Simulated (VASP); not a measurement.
# Pd (P6_3/mmc) in VASP: a series of runs

Runs on Pd. Level: PBE. Tasks: single point.

Everything below comes from runs of VASP 6.6.1. Logs are shortened: lines on timing, memory, paths and dates and some standing lists are left out, and cuts for length are marked.

### Step 1. The cell of the first run

It takes space group P6_3/mmc (No. 194, hexagonal). The conventional cell has a = 2.784 Å, b = 2.784 Å, c = 4.629 Å, α = 90.00°, β = 90.00°, γ = 120.00°. Pd (site symmetry -6m2) has 12 Pd at 2.78 to 2.82 Å within 3.7 Å.

This isn't the form of Pd at room conditions, which is fcc.

### Step 2. Single point, PBE, collinear spin

INCAR reads:

```
ALGO = Normal
EDIFF = 1E-7
ENCUT = 520
GGA = PE
ISIF = 2
ISMEAR = 0
ISPIN = 2
LASPH = T
LCHARG = F
LMAXMIX = 4
LORBIT = 11
LREAL = F
LWAVE = F
MAGMOM = 0.41 0.41
NBANDS = 21
NELM = 150
PREC = Accurate
SIGMA = 0.1
```

KPOINTS reads:

```
k-points
0
Gamma
  18 18 10
```

POSCAR reads:

```
Pd
1.0
    2.7836650458      0.0000000000      0.0000000000
   -1.3918325229      2.4107246453      0.0000000000
    0.0000000000      0.0000000000      4.6288930000
Pd
2
Direct
    0.6666666700      0.3333333300      0.7500000000
    0.3333333300      0.6666666700      0.2500000000
```

Potentials or basis: VASP PAW PBE potentials, release 64 (Pd).

On the command line:

```
$ cat potpaw_PBE.64/Pd/POTCAR > POTCAR
$ mpirun -np 1 vasp_std > vasp.out
```

OUTCAR:

```text
EDIFF = 1E-7
   ENCUT = 520
   GGA = PE
   ISIF = 2
   ISMEAR = 0
   ISPIN = 2
   LASPH = T
   LORBIT = 11
   LREAL = F
   NELM = 150
   PREC = Accurate

 ion  position               nearest neighbor table
   1  0.667  0.333  0.750-   2 2.82   2 2.82   2 2.82   2 2.82   2 2.82   2 2.82
   2  0.333  0.667  0.250-   1 2.82   1 2.82   1 2.82   1 2.82   1 2.82   1 2.82

  LATTYP: Found a hexagonal cell.
 ALAT       =     2.7836650458
 C/A-ratio  =     1.6628771507

  Lattice vectors:

 A1 = (   2.7836650458,   0.0000000000,   0.0000000000)
 A2 = (  -1.3918325229,   2.4107246453,   0.0000000000)
 A3 = (   0.0000000000,   0.0000000000,   4.6288930000)

Analysis of symmetry for initial positions (statically):
=====================================================================
 Subroutine PRICEL returns:
 Original cell was already a primitive cell.

 Routine SETGRP: Setting up the symmetry group for a
 hexagonal supercell.

 Subroutine GETGRP returns: Found 24 space group operations
 (whereof 12 operations were pure point group operations)
 out of a pool of 24 trial point group operations.

The static configuration has the point symmetry D_3d.
 The point group associated with its full space group is D_6h.

Analysis of symmetry for dynamics (positions and initial velocities):
=====================================================================
 Subroutine PRICEL returns:
 Original cell was already a primitive cell.

 Routine SETGRP: Setting up the symmetry group for a
 hexagonal supercell.

 Subroutine GETGRP returns: Found 24 space group operations
 (whereof 12 operations were pure point group operations)
 out of a pool of 24 trial point group operations.

The dynamic configuration has the point symmetry D_3d.
 The point group associated with its full space group is D_6h.

Analysis of structural, dynamic, and magnetic symmetry:
=====================================================================
 Subroutine PRICEL returns:
 Original cell was already a primitive cell.

 Routine SETGRP: Setting up the symmetry group for a
 hexagonal supercell.

 Subroutine GETGRP returns: Found 24 space group operations
 (whereof 12 operations were pure point group operations)
 out of a pool of 24 trial point group operations.

The overall configuration has the point symmetry D_3d.
 The point group associated with its full space group is D_6h.

 Subroutine INISYM returns: Found 24 space group operations
 (whereof 12 operations are pure point group operations),
 and found     1 'primitive' translations

----------------------------------------------------------------------------------------

                                     Primitive cell

  volume of cell :      31.0629

  direct lattice vectors                    reciprocal lattice vectors
     2.783665046  0.000000000  0.000000000     0.359238624  0.207406516  0.000000000
    -1.391832523  2.410724645  0.000000000     0.000000000  0.414813032  0.000000000
     0.000000000  0.000000000  4.628893000     0.000000000  0.000000000  0.216034374

  length of vectors
     2.783665046  2.783665046  4.628893000     0.414813032  0.414813032  0.216034374

  position of ions in fractional coordinates (direct lattice)
     0.666666670  0.333333330  0.750000000
     0.333333330  0.666666670  0.250000000

  ion indices of the primitive-cell ions
   primitive index   ion index
                 1           1
                 2           2

----------------------------------------------------------------------------------------

 KPOINTS: k-points

Automatic generation of k-mesh.
 Grid dimensions read from file:
 generate k-points for:   18   18   10

 Generating k-lattice:

  Cartesian coordinates                     Fractional coordinates (reciprocal lattice)
     0.019957701  0.011522584  0.000000000     0.055555556  0.000000000  0.000000000
     0.000000000  0.023045168  0.000000000     0.000000000  0.055555556  0.000000000
     0.000000000  0.000000000  0.021603437     0.000000000  0.000000000  0.100000000

  Length of vectors
     0.023045168  0.023045168  0.021603437

  Shift w.r.t. Gamma in fractional coordinates (k-lattice)
     0.000000000  0.000000000  0.000000000

 Subroutine IBZKPT returns following result:
 ===========================================

 Found    222 irreducible k-points:

 Following reciprocal coordinates:
            Coordinates               Weight
  0.000000  0.000000  0.000000      1.000000
  0.055556  0.000000  0.000000      6.000000
  0.111111  0.000000  0.000000      6.000000
  0.166667  0.000000  0.000000      6.000000
  0.222222  0.000000  0.000000      6.000000
  0.277778  0.000000  0.000000      6.000000
[... 16 lines left out ...]
  0.333333  0.111111  0.000000     12.000000
  0.388889  0.111111  0.000000     12.000000
 [... further k-points ...]
   k-points           NKPTS =    222   k-points in BZ     NKDIM =    222   number of bands    NBANDS=     21
   number of dos      NEDOS =    301   number of ions     NIONS =      2
   total plane-waves  NPLWV =  20736
   dimension x,y,z NGX =    24 NGY =   24 NGZ =   36
   dimension x,y,z NGXF=    48 NGYF=   48 NGZF=   72
   ions per type =               2
   NGX,Y,Z   is equivalent  to a cutoff of  14.33, 14.33, 12.93 a.u.
   NGXF,Y,Z  is equivalent  to a cutoff of  28.67, 28.67, 25.86 a.u.
 SYSTEM =  unknown system
   PREC   = accura    normal or accurate (medium, high low for compatibility)
   ISTART =      0    job   : 0-new  1-cont  2-samecut
   ICHARG =      2    charge: 1-file 2-atom 10-const
   ISPIN  =      2    spin polarized calculation?
   LNONCOLLINEAR =      F non collinear calculations
   LSORBIT =      F    spin-orbit coupling
   LASPH  =      T    aspherical Exc in radial PAW
   ENCUT  =  520.0 eV  38.22 Ry    6.18 a.u.   5.18  5.18  8.61*2*pi/ulx,y,z
   NELM   =    150;   NELMIN=  2; NELMDL= -5     # of ELM steps
   EDIFF  = 0.1E-06   stopping-criterion for ELM
   LREAL  =      F    real-space projection
   EDIFFG = 0.1E-05   stopping-criterion for IOM
   NSW    =      0    number of steps for IOM
   IBRION =     -1    ionic relax: 0-MD 1-quasi-New 2-CG
   NFREE  =      0    steps in history (QN), initial steepest desc. (CG)
   ISIF   =      2    stress and relaxation
   ISYM   =      2    0-nonsym 1-usesym 2-fastsym
   POTIM  = 0.5000    time-step for ionic-motion
   TEBEG  =    0.0;   TEEND  =   0.0 temperature during run
   PSTRESS=    0.0 pullay stress
   NELECT =      20.0000    total number of electrons
   NUPDOWN=      -1.0000    fix difference up-down
   EMIN   =  10.00;   EMAX   =-10.00  energy-range for DOS
   EFERMI =   0.00;   METHOD = LEGACY
   ISMEAR =     0;   SIGMA  =   0.10  broadening in eV -4-tet -1-fermi 0-gaus
   EFERMI_NEDOS =   21; number of points for ismear=-14 and -15
   IALGO  =     38    algorithm
   IMIX   =      4    mixing-type and parameters
     AMIX     =   0.40;   BMIX     =  1.00
     AMIX_MAG =   1.60;   BMIX_MAG =  1.00
  volume/ion in A,a.u.               =      15.53       104.81
  Fermi-wavevector in a.u.,A,eV,Ry     =   1.413636  2.671385 27.189429  1.998367
  Thomas-Fermi vector in A             =   2.535261
   LORBIT       =     11    0 simple, 1 ext, 2 COOP (PROOUT), +10 PAW based schemes
   GGA     = PE    functional components
   LHFCALC =     F    Hartree Fock is set to
   AEXX    =    0.0000 exact exchange contribution
   IVDW    =     0    specifies the selected vdW correction
   LEPSILON=     F    determine dielectric tensor
   LRPA    =     F    only Hartree local field effects (RPA)
 spin polarized calculation
 Gauss-broadening in eV      SIGMA  =   0.10
  energy-cutoff  :      520.00
  volume of cell :       31.06
 maximum number of plane-waves:       854
 NGX is ok and might be reduce to    24

 number of electron      20.0000008 magnetization       0.7330473

 Free energy of the ion-electron system (eV)
  ---------------------------------------------------
  ext. energy  EPLUGINS =         0.00000000
  ---------------------------------------------------
  free energy    TOTEN  =       -10.38751410 eV

  energy without entropy =      -10.36804014  energy(sigma->0) =      -10.37777712

 E-fermi :   8.9714     XC(G=0): -12.8620

 val. band max:        8.9709517658   @ k =   0.3333   0.1111   0.1000
 cond. band min:       8.9739420199   @ k =   0.5000   0.0000   0.0000
 fundamental gap:      0.0029902541
 Fermi energy:         8.9713975206

 spin component 1

 k-point     1 :       0.0000    0.0000    0.0000
  band No.  band energies     occupation
      1       2.1802      1.00000
      2       3.9293      1.00000
      3       6.0909      1.00000
      4       6.2887      1.00000
      5       6.2887      1.00000
      6       6.6118      1.00000
[... 13 lines left out ...]
     20      33.0172      0.00000
     21      33.2538      0.00000
[... 529 lines left out ...]
 k-point    24 :       0.3889    0.1111    0.0000
  band No.  band energies     occupation
      1       4.3058      1.00000
      2       4.6065      1.00000
      3       4.6633      1.00000
      4       6.2144      1.00000
      5       6.5423      1.00000
      6       6.7332      1.00000
[... 13 lines left out ...]
     20      31.7294      0.00000
     21      34.8789      0.00000

 [... further k-points ...]

 spin component 2

 k-point     1 :       0.0000    0.0000    0.0000
  band No.  band energies     occupation
      1       2.1979      1.00000
      2       4.1170      1.00000
      3       6.3793      1.00000
      4       6.5590      1.00000
      5       6.5590      1.00000
      6       6.8900      1.00000
[... 13 lines left out ...]
     20      33.0287      0.00000
     21      33.3098      0.00000
[... 529 lines left out ...]
 k-point    24 :       0.3889    0.1111    0.0000
  band No.  band energies     occupation
      1       4.5233      1.00000
      2       4.7855      1.00000
      3       4.8421      1.00000
      4       6.4373      1.00000
      5       6.7545      1.00000
      6       6.9177      1.00000
[... 13 lines left out ...]
     20      31.7926      0.00000
     21      34.9013      0.00000

 [... further k-points ...]
[... 5 lines left out ...]
  --------------------------------------------------------------------------------------
  -------------------------------------------------------------------------------------
  Total       -0.2726745     -0.2726745     -0.2489585     -0.0000000     -0.0000000      0.0000000
  in kB      -14.0641478    -14.0641478    -12.8409116     -0.0000000     -0.0000000      0.0000000
  external PRESSURE =     -13.6564024 kB  Pullay stress =       0.0000000 kB

 VOLUME and BASIS-vectors are now :
 -----------------------------------------------------------------------------
  energy-cutoff  :      520.00
  volume of cell :       31.06
      direct lattice vectors                 reciprocal lattice vectors
     2.783665046  0.000000000  0.000000000     0.359238624  0.207406516  0.000000000
    -1.391832523  2.410724645  0.000000000     0.000000000  0.414813032  0.000000000
     0.000000000  0.000000000  4.628893000     0.000000000  0.000000000  0.216034374

 POSITION                                       TOTAL-FORCE (eV/Angst)
 -----------------------------------------------------------------------------------
      1.39183      0.80357      3.47167         0.000000      0.000000      0.000000
     -0.00000      1.60715      1.15722        -0.000000     -0.000000      0.000000
 -----------------------------------------------------------------------------------
    total drift:                               -0.000001      0.000001     -0.000000

  FREE ENERGIE OF THE ION-ELECTRON SYSTEM (eV)
  ---------------------------------------------------
  free  energy   TOTEN  =       -10.3875141001 eV

  energy  without entropy=      -10.3680401376  energy(sigma->0) =      -10.37777712

 total charge

# of ion       s       p       d       tot
------------------------------------------
    1        0.462   0.424   8.455   9.341
    2        0.462   0.424   8.455   9.341
--------------------------------------------------
tot          0.923   0.848  16.911  18.682

 magnetization (x)

# of ion       s       p       d       tot
------------------------------------------
    1       -0.002  -0.009   0.379   0.368
    2       -0.002  -0.009   0.379   0.368
--------------------------------------------------
tot         -0.005  -0.017   0.758   0.737
```

Run time: 92 s. Hardware: 1 thread of Intel Xeon 6975P-C (Granite Rapids), shared host; peak memory 0.32 GiB.

What came out:

```
Free energy                                           : -10.3875 eV
Pressure                                              : -1.4 GPa
Net moment                                            : 0.73 μB per cell
Site moments                                          : Pd +0.37 μB
Valence electrons inside the program's atomic spheres : Pd 9.34
```

Levels at points of the mesh, in eV from the Fermi level:
Spin up:
```tsv
k point	band 7	band 8	band 9	band 10	band 11	band 12	band 13	band 14
(0.00, 0.00, 0.00)	-2.36	-1.71	-1.71	-0.39	-0.39	0.95	6.53	17.05
(0.50, 0.00, 0.00)	-1.74	-0.17	-0.14	0.00	2.44	4.29	9.34	9.64
(0.00, 0.00, 0.50)	-2.72	-2.72	-0.82	-0.82	-0.82	-0.82	13.65	13.65
(0.50, 0.00, 0.50)	-0.59	-0.59	-0.07	-0.07	2.60	2.60	7.79	7.79
```
Spin down:
| k point | band 6 | band 7 | band 8 | band 9 | band 10 | band 11 | band 12 | band 13 | band 14 | band 15 |
| --- | --- | --- | --- | --- | --- | --- | --- | --- | --- | --- |
| (0.00, 0.00, 0.00) | -2.08 | -2.08 | -1.46 | -1.46 | -0.12 | -0.12 | 0.94 | 6.72 | 17.03 | 18.63 |
| (0.50, 0.00, 0.00) | -1.87 | -1.55 | 0.13 | 0.14 | 0.32 | 2.59 | 4.44 | 9.42 | 9.71 | 12.62 |
| (0.00, 0.00, 0.50) | -2.46 | -2.46 | -2.46 | -0.55 | -0.55 | -0.55 | -0.55 | 13.72 | 13.72 | 17.51 |
| (0.50, 0.00, 0.50) | -1.34 | -0.31 | -0.31 | 0.25 | 0.25 | 2.65 | 2.65 | 7.93 | 7.93 | 16.10 |

[end of part 1 of 2]
